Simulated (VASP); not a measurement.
# Sr2B4Ir3 (a cell with a defect) in VASP: a series of runs

Runs on Sr2B4Ir3 (a cell with a defect). Level: PBE. Tasks: single point.

All numbers are computed with VASP 6.6.1; they aren't measurements. Logs are shortened: lines on timing, memory, paths and dates and some standing lists are left out, and cuts for length are marked.

### 1 The cell of the first run

The cell holds a defect, 9 atoms: a = 5.647 Å, b = 5.647 Å, c = 6.219 Å, α = 105.33°, β = 105.33°, γ = 114.69°.

### 2 Single point, PBE

INCAR

```
PREC = Accurate
ENCUT = 420
EDIFF = 1E-6
ISMEAR = -1
SIGMA = 0.05
LREAL = F
LASPH = T
NELM = 120
ALGO = Normal
ISIF = 2
LWAVE = F
LCHARG = F
GGA = PE
NBANDS = 40
GGA_COMPAT = F
```

KPOINTS

```
regular mesh
0
Gamma
  3 3 3
```

POSCAR

```
Sr2B4Ir3
1.0
    0.0000000000      4.7544880000      3.0471390000
    0.0000000000     -4.7544880000      3.0471390000
    5.4213490000      0.0000000000     -3.0471390000
Sr B Ir
2 4 3
Direct
    0.0037877328      0.0018653387      0.0062211453
    0.7529324118      0.2511818553      0.5043674554
    0.3478259485      0.6643252224     -0.0076195058
    0.6461057757      0.3257785396     -0.0075324426
    0.4595379853      0.5378644002      0.4949146421
    0.0367674209      0.9546427000      0.4948410442
    0.3689201607      0.3669996595      0.7364832996
    0.6266466231      0.6247259115      0.2518959764
    0.2954659792      0.7935614628      0.5900295296
```

Potentials or basis: VASP PAW PBE potentials, release 64 (Sr_sv, B, Ir).

Started as:

```
$ cat potpaw_PBE.64/Sr_sv/POTCAR potpaw_PBE.64/B/POTCAR potpaw_PBE.64/Ir/POTCAR > POTCAR
$ mpirun -np 1 vasp_std > vasp.out
```

OUTCAR:

```text
PREC = Accurate
   ENCUT = 420
   EDIFF = 1E-6
   ISMEAR = -1
   LREAL = F
   LASPH = T
   NELM = 120
   ISIF = 2
   GGA = PE

 ion  position               nearest neighbor table
   1  0.004  0.002  0.006-   6 3.08   5 3.08   5 3.18   6 3.18   3 3.24   4 3.24   8 3.33   8 3.33
                             3 3.35   4 3.35   7 3.38   7 3.38   4 3.46   3 3.46   9 3.61   9 3.61
   2  0.753  0.251  0.504-   5 2.76   6 2.76   9 3.08   9 3.08   7 3.09   7 3.09   8 3.14   8 3.14
                             3 3.20   4 3.20   4 3.25   3 3.25   6 3.63   5 3.64   5 3.65   6 3.65
   3  0.348  0.664  0.992-   7 2.05   8 2.07   9 2.76   2 3.20   1 3.24   2 3.25   1 3.35   1 3.46

   4  0.646  0.326  0.992-   7 2.05   8 2.07   9 2.77   2 3.20   1 3.24   2 3.25   1 3.35   1 3.46

   5  0.460  0.538  0.495-   8 2.04   7 2.05   9 2.06   2 2.76   1 3.08   1 3.18   2 3.64   2 3.65

   6  0.037  0.955  0.495-   8 2.04   7 2.05   9 2.06   2 2.76   1 3.08   1 3.18   2 3.63   2 3.65

   7  0.369  0.367  0.736-   6 2.05   5 2.05   3 2.05   4 2.05   8 2.79   9 2.93   9 2.93   2 3.09
                             2 3.09   1 3.38   1 3.38   1 3.96
   8  0.627  0.625  0.252-   6 2.04   5 2.04   4 2.07   3 2.07   7 2.79   2 3.14   2 3.14   1 3.33
                             1 3.33   9 3.37   9 3.37   1 4.09
   9  0.295  0.794  0.590-   5 2.06   6 2.06   3 2.76   4 2.77   7 2.93   7 2.93   2 3.08   2 3.08
                             8 3.37   8 3.37   1 3.61   1 3.61   1 4.24   1 4.24

  LATTYP: Found a face centered orthorhombic cell.
 ALAT       =     6.0942780000
 B/A-ratio  =     1.5603121485
 C/A-ratio  =     1.7791603862

  Lattice vectors:

 A1 = (   5.4213490000,  -4.7544880000,   0.0000000000)
 A2 = (   5.4213490000,   0.0000000000,   3.0471390000)
 A3 = (   0.0000000000,  -4.7544880000,   3.0471390000)

Analysis of symmetry for initial positions (statically):
=====================================================================
 Subroutine PRICEL returns:
 Original cell was already a primitive cell.

 Routine SETGRP: Setting up the symmetry group for a
 face centered orthorhombic supercell.

 Subroutine GETGRP returns: Found  1 space group operations
 (whereof  1 operations were pure point group operations)
 out of a pool of  8 trial point group operations.

The static configuration has the point symmetry C_1 .

Analysis of symmetry for dynamics (positions and initial velocities):
=====================================================================
 Subroutine PRICEL returns:
 Original cell was already a primitive cell.

 Routine SETGRP: Setting up the symmetry group for a
 face centered orthorhombic supercell.

 Subroutine GETGRP returns: Found  1 space group operations
 (whereof  1 operations were pure point group operations)
 out of a pool of  8 trial point group operations.

The dynamic configuration has the point symmetry C_1 .

 Subroutine INISYM returns: Found  1 space group operations
 (whereof  1 operations are pure point group operations),
 and found     1 'primitive' translations

----------------------------------------------------------------------------------------

                                     Primitive cell

  volume of cell :     157.0845

  direct lattice vectors                    reciprocal lattice vectors
     0.000000000  4.754488000  3.047139000     0.092227968  0.105163795  0.164088346
     0.000000000 -4.754488000  3.047139000     0.092227968 -0.105163795  0.164088346
     5.421349000  0.000000000 -3.047139000     0.184455935  0.000000000  0.000000000

  length of vectors
     5.647141952  5.647141952  6.219009653     0.215616343  0.215616343  0.184455935

  position of ions in fractional coordinates (direct lattice)
     0.003787733  0.001865339  0.006221145
     0.752932412  0.251181855  0.504367455
     0.347825949  0.664325222  0.992380494
     0.646105776  0.325778540  0.992467557
     0.459537985  0.537864400  0.494914642
     0.036767421  0.954642700  0.494841044
     0.368920161  0.366999660  0.736483300
     0.626646623  0.624725912  0.251895976
     0.295465979  0.793561463  0.590029530

  ion indices of the primitive-cell ions
   primitive index   ion index
                 1           1
                 2           2
                 3           3
                 4           4
                 5           5
                 6           6
                 7           7
                 8           8
                 9           9

----------------------------------------------------------------------------------------

 KPOINTS: regular mesh

Automatic generation of k-mesh.
 Grid dimensions read from file:
 generate k-points for:    3    3    3

 Generating k-lattice:

  Cartesian coordinates                     Fractional coordinates (reciprocal lattice)
     0.030742656  0.035054598  0.054696115     0.333333333  0.000000000  0.000000000
     0.030742656 -0.035054598  0.054696115     0.000000000  0.333333333  0.000000000
     0.061485312  0.000000000  0.000000000     0.000000000  0.000000000  0.333333333

  Length of vectors
     0.071872114  0.071872114  0.061485312

  Shift w.r.t. Gamma in fractional coordinates (k-lattice)
     0.000000000  0.000000000  0.000000000

 Subroutine IBZKPT returns following result:
 ===========================================

 Found     14 irreducible k-points:

 Following reciprocal coordinates:
            Coordinates               Weight
  0.000000  0.000000  0.000000      1.000000
  0.333333  0.000000 -0.000000      2.000000
  0.000000  0.333333 -0.333333      2.000000
  0.000000 -0.333333  0.000000      2.000000
 -0.333333  0.000000  0.333333      2.000000
  0.333333  0.333333 -0.000000      2.000000
  0.333333  0.333333  0.333333      2.000000
 -0.333333  0.333333  0.000000      2.000000
  0.000000  0.000000  0.333333      2.000000
  0.333333  0.000000  0.333333      2.000000
  0.000000  0.333333  0.333333      2.000000
 -0.333333  0.333333  0.333333      2.000000
 -0.333333  0.333333 -0.333333      2.000000
 -0.333333 -0.333333  0.333333      2.000000
   k-points           NKPTS =     14   k-points in BZ     NKDIM =     14   number of bands    NBANDS=     40
   number of dos      NEDOS =    301   number of ions     NIONS =      9
   total plane-waves  NPLWV =  67200
   dimension x,y,z NGX =    40 NGY =   40 NGZ =   42
   dimension x,y,z NGXF=    80 NGYF=   80 NGZF=   84
   ions per type =               2   4   3
   NGX,Y,Z   is equivalent  to a cutoff of  11.78, 11.78, 11.23 a.u.
   NGXF,Y,Z  is equivalent  to a cutoff of  23.55, 23.55, 22.45 a.u.
 SYSTEM =  unknown system
   PREC   = accura    normal or accurate (medium, high low for compatibility)
   ISTART =      0    job   : 0-new  1-cont  2-samecut
   ICHARG =      2    charge: 1-file 2-atom 10-const
   ISPIN  =      1    spin polarized calculation?
   LNONCOLLINEAR =      F non collinear calculations
   LSORBIT =      F    spin-orbit coupling
   LASPH  =      T    aspherical Exc in radial PAW
   ENCUT  =  420.0 eV  30.87 Ry    5.56 a.u.   9.44  9.44 10.39*2*pi/ulx,y,z
   NELM   =    120;   NELMIN=  2; NELMDL= -5     # of ELM steps
   EDIFF  = 0.1E-05   stopping-criterion for ELM
   LREAL  =      F    real-space projection
   EDIFFG = 0.1E-04   stopping-criterion for IOM
   NSW    =      0    number of steps for IOM
   IBRION =     -1    ionic relax: 0-MD 1-quasi-New 2-CG
   NFREE  =      0    steps in history (QN), initial steepest desc. (CG)
   ISIF   =      2    stress and relaxation
   ISYM   =      2    0-nonsym 1-usesym 2-fastsym
   POTIM  = 0.5000    time-step for ionic-motion
   TEBEG  =    0.0;   TEEND  =   0.0 temperature during run
   PSTRESS=    0.0 pullay stress
   NELECT =      59.0000    total number of electrons
   NUPDOWN=      -1.0000    fix difference up-down
   EMIN   =  10.00;   EMAX   =-10.00  energy-range for DOS
   EFERMI =   0.00;   METHOD = LEGACY
   ISMEAR =    -1;   SIGMA  =   0.05  broadening in eV -4-tet -1-fermi 0-gaus
   EFERMI_NEDOS =   21; number of points for ismear=-14 and -15
   IALGO  =     38    algorithm
   IMIX   =      4    mixing-type and parameters
     AMIX     =   0.40;   BMIX     =  1.00
     AMIX_MAG =   1.60;   BMIX_MAG =  1.00
  volume/ion in A,a.u.               =      17.45       117.78
  Fermi-wavevector in a.u.,A,eV,Ry     =   1.181175  2.232098 18.982511  1.395175
  Thomas-Fermi vector in A             =   2.317454
   LORBIT       =      0    0 simple, 1 ext, 2 COOP (PROOUT), +10 PAW based schemes
   GGA     = PE    functional components
   LHFCALC =     F    Hartree Fock is set to
   AEXX    =    0.0000 exact exchange contribution
   IVDW    =     0    specifies the selected vdW correction
   LEPSILON=     F    determine dielectric tensor
   LRPA    =     F    only Hartree local field effects (RPA)
 non-spin polarized calculation
  energy-cutoff  :      420.00
  volume of cell :      157.08
 maximum number of plane-waves:      3092
 NGX is ok and might be reduce to    40
   NGX = 19   NGY = 19   NGZ = 21

 number of electron      59.0000000 magnetization

 Free energy of the ion-electron system (eV)
  ---------------------------------------------------
  ext. energy  EPLUGINS =         0.00000000
  ---------------------------------------------------
  free energy    TOTEN  =       -57.05764241 eV

  energy without entropy =      -57.01339075  energy(sigma->0) =      -57.03551658

 E-fermi :   4.5667     XC(G=0): -10.5111

 val. band max:        4.5475820548   @ k =   0.0000   0.3333   0.3333
 cond. band min:       4.5903665175   @ k =  -0.3333   0.0000   0.3333
 fundamental gap:      0.0427844627
 Fermi energy:         4.5667095378

 k-point     1 :       0.0000    0.0000    0.0000
  band No.  band energies     occupation
      1     -30.6659      2.00000
      2     -29.8660      2.00000
      3     -12.7839      2.00000
      4     -12.7231      2.00000
      5     -12.6886      2.00000
      6     -12.1127      2.00000
[... 32 lines left out ...]
     39       9.3455      0.00000
[... 558 lines left out ...]
     39       8.7483      0.00000
     40       9.1984      0.00000

------------------------ aborting loop because EDIFF is reached ----------------------------------------

  FORCE on cell =-STRESS in cart. coord.  units (eV):
  Direction    XX          YY          ZZ          XY          YZ          ZX
  --------------------------------------------------------------------------------------
  -------------------------------------------------------------------------------------
  Total       -5.3654248      3.6052942      1.8162150     -0.0058179      2.0729475      0.0052413
  in kB      -54.7244382     36.7720557     18.5244136     -0.0593390     21.1429459      0.0534583
  external PRESSURE =       0.1906770 kB  Pullay stress =       0.0000000 kB

 VOLUME and BASIS-vectors are now :
 -----------------------------------------------------------------------------
  energy-cutoff  :      420.00
  volume of cell :      157.08
      direct lattice vectors                 reciprocal lattice vectors
     0.000000000  4.754488000  3.047139000     0.092227968  0.105163795  0.164088346
     0.000000000 -4.754488000  3.047139000     0.092227968 -0.105163795  0.164088346
     5.421349000  0.000000000 -3.047139000     0.184455935  0.000000000  0.000000000

 POSITION                                       TOTAL-FORCE (eV/Angst)
 -----------------------------------------------------------------------------------
      0.03373      0.00914     -0.00173        -0.016915     -0.001640      0.001227
      2.73435      2.38557      1.52280        -0.110640      0.007998     -0.011196
      5.38004     -1.50479      0.06024        -0.479556     -0.048358      0.439867
      5.38051      1.52299     -0.06272        -0.477497      0.047659     -0.439097
      2.68311     -0.37240      1.53115        -0.428475     -0.296018      0.059631
      2.68271     -4.36403      1.51311        -0.427678      0.288684     -0.060839
      3.99273      0.00913     -0.00172        -0.489696      0.005875     -0.002287
      1.36562      0.00913      3.04554        -0.415365     -0.004932      0.003819
      3.19876     -2.36819      1.52052         2.845823      0.000732      0.008876
 -----------------------------------------------------------------------------------
    total drift:                               -0.000346      0.000012     -0.000001

  FREE ENERGIE OF THE ION-ELECTRON SYSTEM (eV)
  ---------------------------------------------------
  free  energy   TOTEN  =       -57.0576424068 eV

  energy  without entropy=      -57.0133907479  energy(sigma->0) =      -57.03551658
```

Run time: 2.5 min. Hardware: 1 thread of Intel Xeon (Emerald Rapids), shared host; peak memory 0.27 GiB.

What came out:

```
Free energy            : -57.0576 eV
Pressure               : 0.0 GPa
Largest force          : 2.846 eV/Å
Band gap on the k mesh : zero (an odd number of electrons rules out a gap without spin polarisation)
```

Forces on the atoms (eV/Å):
```
Sr  -0.017 -0.002  0.001
Sr  -0.111  0.008 -0.011
B   -0.480 -0.048  0.440
B   -0.477  0.048 -0.439
B   -0.428 -0.296  0.060
B   -0.428  0.289 -0.061
Ir  -0.490  0.006 -0.002
Ir  -0.415 -0.005  0.004
Ir   2.846  0.001  0.009
```

Levels at points of the mesh, in eV from the Fermi level:
```
           k point  band 27  band 28  band 29  band 30  band 31  band 32
(0.00, 0.00, 0.00)    -1.14    -0.33    -0.32    -0.18     0.03     0.51
```

Caveat: the k points lie up to 0.45 Å⁻¹ apart, too coarse for converged energies and pressures of a metal; spin-orbit coupling is left out, which moves the levels of the heavy elements; an odd number of electrons without spin polarisation forces a metal; a magnetic or distorted state may lie lower.

### 3 Single point, PBE

INCAR

```
PREC = Accurate ; ENCUT = 420
EDIFF = 1E-6 ; ISMEAR = -1
SIGMA = 0.05 ; LREAL = False
LASPH = True ; NELM = 120
ALGO = Normal ; ISIF = 2
LWAVE = False ; LCHARG = False
GGA = PE ; NBANDS = 40
GGA_COMPAT = False
```

KPOINTS

```
Automatic mesh
0
Gamma
  3 3 3
```

POSCAR

```
Sr2B4Ir3
1.0
    0.0000000000      4.7544880000      3.0471390000
    0.0000000000     -4.7544880000      3.0471390000
    5.4213490000      0.0000000000     -3.0471390000
Sr B Ir
2 4 3
Direct
   -0.0188496684     -0.0218110809     -0.0402121317
    0.7518179302      0.2489496929      0.5014408775
    0.3059781667      0.6190640342      0.0016173096
    0.6978468521      0.3792045503      0.0015999708
    0.3982053225      0.5384757365      0.4867166825
    0.0909490104      0.9448680865      0.4866744421
    0.3758181110      0.3730234884      0.7493716047
    0.6385575939      0.6357520342      0.2749147860
    0.1255227875      0.6226802101      0.2488450753
```

Potentials or basis: VASP PAW PBE potentials, release 64 (Sr_sv, B, Ir).

Started as:

```
$ cat potpaw_PBE.64/Sr_sv/POTCAR potpaw_PBE.64/B/POTCAR potpaw_PBE.64/Ir/POTCAR > POTCAR
$ mpirun -np 1 vasp_std > vasp.out
```

OUTCAR:

```text
PREC = Accurate
   ENCUT = 420
   EDIFF = 1E-6
   ISMEAR = -1
   LREAL = False
   LASPH = True
   NELM = 120
   ISIF = 2
   GGA = PE

 ion  position               nearest neighbor table
   1  0.981  0.978  0.960-   5 3.14   6 3.14   4 3.20   3 3.20   9 3.23   9 3.23   6 3.24   5 3.24
                             7 3.25   7 3.25   3 3.27   4 3.27   8 3.49   8 3.49   4 3.61   3 3.61
   2  0.752  0.249  0.501-   5 3.06   6 3.06   8 3.08   8 3.08   7 3.13   7 3.13   4 3.13   3 3.13
                             9 3.34   9 3.34   3 3.34   4 3.35   6 3.36   5 3.36   5 3.62   6 3.62
   3  0.306  0.619  0.002-   7 2.04   9 2.06   8 2.12   2 3.13   1 3.20   1 3.27   2 3.34   1 3.61

   4  0.698  0.379  0.002-   7 2.04   9 2.06   8 2.12   2 3.13   1 3.20   1 3.27   2 3.35   1 3.61
[... 818 lines left out ...]

 VOLUME and BASIS-vectors are now :
 -----------------------------------------------------------------------------
  energy-cutoff  :      420.00
  volume of cell :      157.08
      direct lattice vectors                 reciprocal lattice vectors
     0.000000000  4.754488000  3.047139000     0.092227968  0.105163795  0.164088346
     0.000000000 -4.754488000  3.047139000     0.092227968 -0.105163795  0.164088346
     5.421349000  0.000000000 -3.047139000     0.184455935  0.000000000  0.000000000

 POSITION                                       TOTAL-FORCE (eV/Angst)
 -----------------------------------------------------------------------------------
      5.20335      0.01408      3.04577         0.003556     -0.000473     -0.001007
      2.71849      2.39088      1.52152        -0.000175     -0.000625      0.001058
      0.00877     -1.48856      2.81380        -0.030626     -0.053612      0.027866
      0.00867      1.51498      3.27705        -0.030798      0.056592     -0.028226
      2.63866     -0.66691      1.37110         0.021239     -0.001560     -0.008192
      2.63843     -4.05995      1.67331         0.021599     -0.001413      0.004265
      4.06260      0.01329     -0.00161        -0.058910     -0.000181      0.000429
      1.49041      0.01334      3.04529         0.041473      0.001424      0.002415
      1.34908     -2.36373      1.52161         0.032642     -0.000151      0.001392
 -----------------------------------------------------------------------------------
    total drift:                                0.000415     -0.000072      0.000016

  FREE ENERGIE OF THE ION-ELECTRON SYSTEM (eV)
  ---------------------------------------------------
  free  energy   TOTEN  =       -59.6447256747 eV

  energy  without entropy=      -59.6079140476  energy(sigma->0) =      -59.62631986
```

stdout:

```text
POSCAR found type information on POSCAR SrB Ir
 POSCAR found :  3 types and       9 ions
 scaLAPACK will be used
 LDA part: xc-table for (Slater+PW92), standard interpolation
 POSCAR, INCAR and KPOINTS ok, starting setup
 FFT: planning ... GRIDC
 FFT: planning ... GRID_SOFT
 FFT: planning ... GRID
 WAVECAR not read
 entering main loop
```

Wall time 1.8 min (1 thread of Intel Xeon 8481C, shared host); peak memory 0.27 GiB.

What came out:

```
Free energy            : -59.6447 eV
Pressure               : -0.9 GPa
Largest force          : 0.070 eV/Å
Band gap on the k mesh : zero (an odd number of electrons rules out a gap without spin polarisation)
```

Forces in eV/Å, atoms in the order of the input:
```
Sr   0.004  0.000 -0.001
Sr   0.000 -0.001  0.001
B   -0.031 -0.054  0.028
B   -0.031  0.057 -0.028
B    0.021 -0.002 -0.008
B    0.022 -0.001  0.004
Ir  -0.059  0.000  0.000
Ir   0.041  0.001  0.002
Ir   0.033  0.000  0.001
```

Stress tensor (GPa, compression positive):
```
-2.03  0.00 -0.01
 0.00  0.03 -3.88
-0.01 -3.88 -0.74
```

Caveat: the k points lie up to 0.45 Å⁻¹ apart, too coarse for converged energies and pressures of a metal; spin-orbit coupling is left out, which moves the levels of the heavy elements; an odd number of electrons without spin polarisation forces a metal; a magnetic or distorted state may lie lower.

(Continued in part 2 of 2.)

The gap in the log of VASP goes by the Fermi energy; the results here count the filled bands.